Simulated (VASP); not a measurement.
Set up this calculation in VASP 6.6.1, as the native input.

| Quantity | Value |
| --- | --- |
| Task | single point |
| Functional | LDA |
| Potentials or basis | VASP PAW LDA potentials, release 64 (W_sv, Se) |
| Cutoff | 400 eV |
| k mesh | 12 × 12 × 1 |
| Occupations | gaussian, width 0.02 eV |
| Spin | no spin polarisation |
| Dipole correction | yes |
| Further INCAR settings | ALGO = Normal; EDIFF = 1e-06; NBANDS = 20; NELMDL = -8 |

The structure of WSe2 lies in POSCAR:

```
WSe2
1.0
    3.3201978420     -0.0000000030      0.0000000000
   -1.6600989180      2.8753756780      0.0000000000
    0.0000000000      0.0000000000     26.7128648110
W Se
1 2
Direct
    0.6666666667      0.3333333333      0.5000000254
    0.3333333333      0.6666666667      0.5628242689
    0.3333333333      0.6666666667      0.4371757311
```

One way to write it, as run:

INCAR

```
SYSTEM = WSe2
PREC     = Accurate       ! precision mode
ENCUT    = 400            ! plane-wave cutoff, eV
EDIFF    = 1E-6           ! SCF threshold, eV
ISMEAR   = 0              ! smearing method
SIGMA    = 0.02           ! smearing width, eV
LREAL    = .False.        ! projectors in reciprocal space
LASPH    = .True.         ! aspherical terms in the spheres
NELM     = 120            ! most SCF steps
ALGO     = Normal         ! electronic algorithm
ISIF     = 2              ! what is computed and relaxed
LWAVE    = .False.        ! write WAVECAR
LCHARG   = .False.        ! write CHGCAR
LDIPOL   = .True.       
IDIPOL   = 3            
DIPOL    = 0.5 0.5 0.500
NBANDS   = 20             ! bands
GGA_COMPAT= .False.      
NELMDL   = -8
```

KPOINTS

```
Automatic mesh
0
Gamma
  12 12 1
  0 0 0
```

Potentials or basis: VASP PAW LDA potentials, release 64 (W_sv, Se).

Run with:

```sh
$ cat potpaw_LDA.64/W_sv/POTCAR potpaw_LDA.64/Se/POTCAR > POTCAR
$ mpirun -np 1 vasp_std > vasp.out
```

Results of the run:

The largest force is 0.611 eV/Å and the band gap on the k mesh is 1.54 eV.

Caveat: spin-orbit coupling is left out, which moves the levels of the heavy elements.

It took 2.5 min on 1 thread of Intel Xeon 8481C, on a shared host, peak memory 0.27 GiB.
